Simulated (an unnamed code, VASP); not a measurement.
**Two plane-wave programs on KTaO3**

Contents of INCAR:

```
SYSTEM = KTaO3
PREC = Accurate ; ENCUT = 520
EDIFF = 1E-8 ; ISMEAR = -1
SIGMA = 0.02 ; LREAL = .FALSE.
LASPH = .TRUE. ; NELM = 200
ALGO = Normal ; ISIF = 2
LWAVE = .FALSE. ; LCHARG = .FALSE.
LNONCOLLINEAR = .TRUE. ; MAGMOM = 0 0 0 0 0 0 0 0 0 0 0 0 0 0 0
LORBIT = 11 ; LSORBIT = .TRUE.
GGA_COMPAT = .FALSE. ; LORBMOM = .TRUE.
LMAXMIX = 4 ; GGA = PE
LEFG = .TRUE. ; NBANDS = 55
```

KPOINTS

```
Automatic mesh
0
G
  5 5 5
  0 0 0
```

File POSCAR:

```
KTaO3
1.0
    3.9883000000      0.0000000000      0.0000000000
    0.0000000000      3.9883000000      0.0000000000
    0.0000000000      0.0000000000      3.9883000000
K Ta O
1 1 3
Direct
    0.5000000000      0.5000000000      0.5000000000
    0.0000000000      0.0000000000      0.0000000000
    0.5000000000      0.0000000000      0.0000000000
    0.0000000000      0.5000000000      0.0000000000
    0.0000000000      0.0000000000      0.5000000000
```

Input for the unnamed code:

```yaml
crystal:
  lattice:
    - [3.9883, 0.0, 0.0]
    - [0.0, 3.9883, 0.0]
    - [0.0, 0.0, 3.9883]
  atoms:
    - { symbol: K, position: [0.5, 0.5, 0.5] }
    - { symbol: Ta, position: [0.0, 0.0, 0.0] }
    - { symbol: O, position: [0.5, 0.0, 0.0] }
    - { symbol: O, position: [0.0, 0.5, 0.0] }
    - { symbol: O, position: [0.0, 0.0, 0.5] }
kpoints:
  mp_grid: { grid: [5, 5, 5] }
scf:
  occupations: { method: fermi_dirac, width: 0.02 }
hamiltonian:
  xc: pbe
  pseudopotentials: { kind: paw_fr }
output:
  forces: true
  stress: true
  populations: true
  efg:
    quadrupole_moments_barn: { K: 0.0603, Ta: 3.17, O: -0.02558 }
    contact_densities: true
  write_density: true
  write_potential: true
  elf: true
  volumetric_format: npy
magnetization:
  noncollinear: true
  spin_orbit: true
```

Alike in both runs: task electric field gradients; functional PBE; k mesh 5 × 5 × 5; occupations fermi-dirac, width 0.02 eV; non-collinear spin, spin-orbit coupling.

|  | VASP | unnamed code |
| --- | --- | --- |
| version | VASP 6.6.1 | unnamed code |
| potentials or method | VASP PAW PBE potentials, release 64 (K_sv, Ta_sv_GW, O) | plane-wave PAW |
| plane-wave cutoff (eV) | 520 | 420 |
| valence electrons in the cell | 40 | 40 |

|  | VASP | unnamed code | unnamed code less VASP |
| --- | --- | --- | --- |
| size of Vzz on the site where it differs most (V/Å²) | 19.7 | 22.8 | +3.10 |

Cost of the runs:

- unnamed code: 14 s of wall time on 1 thread of an Arm Neoverse V2, started by `dft run input.yaml --threads 1 --pin off --max-ram 3072MiB --backend cpu --events-out ev --progress --plain --runs-dir out`.

Each time is that of a single run on a host shared with other jobs, which can slow it. A run may also have computed things that aren't shown. The unnamed code was a development build.
